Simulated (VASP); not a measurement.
The system is YP.

```xyz
2
Lattice="0.0000 3.2820 3.2820 3.2820 0.0000 3.2820 3.2820 3.2820 0.0000" Properties=species:S:1:pos:R:3 pbc="T T T"
Y     0.0000    0.0000    0.0000
P     1.6410    1.6410    1.6410
```

This cell differs from its parent crystal: strain +4.4%.

Base run:

* Program: VASP 6.6.1
* Functional: r2SCAN
* Potentials or basis: VASP PAW PBE potentials, release 64 (Y_sv, P)
* Cutoff: 550 eV
* k mesh: 8 × 8 × 8
* Occupations: gaussian, width 0.01 eV
* Spin: no spin polarisation

Its results: band gap on the k mesh 2.03 eV; pressure -6.0 GPa.

**Question.** The run is repeated on the same cell with these changes: functional from r2SCAN to PBE; cutoff from 550 eV to 500 eV; occupations from gaussian, width 0.01 eV to fermi-dirac, width 0.02 eV. What comes out?

**Answer.** Band gap on the k mesh 1.74 eV; pressure -5.6 GPa.

Caveats: the cell stands under tension; the structure was generated, so it needn't be the stable form of YP; the PAW data sets were made with another functional, which shifts forces and pressure a little (at least some runs).

A k mesh can miss the band edges.

Wall-clock times with 2 atoms in the input: PBE single point, 42 s; r2SCAN single point, 2.7 min. They ran on one MPI rank of Intel Xeon 8481C. Launch command: `mpirun -np 1 vasp_std > vasp.out`. The times give a sense of scale, and aren't a controlled comparison. The hosts were shared, so the times are rough.
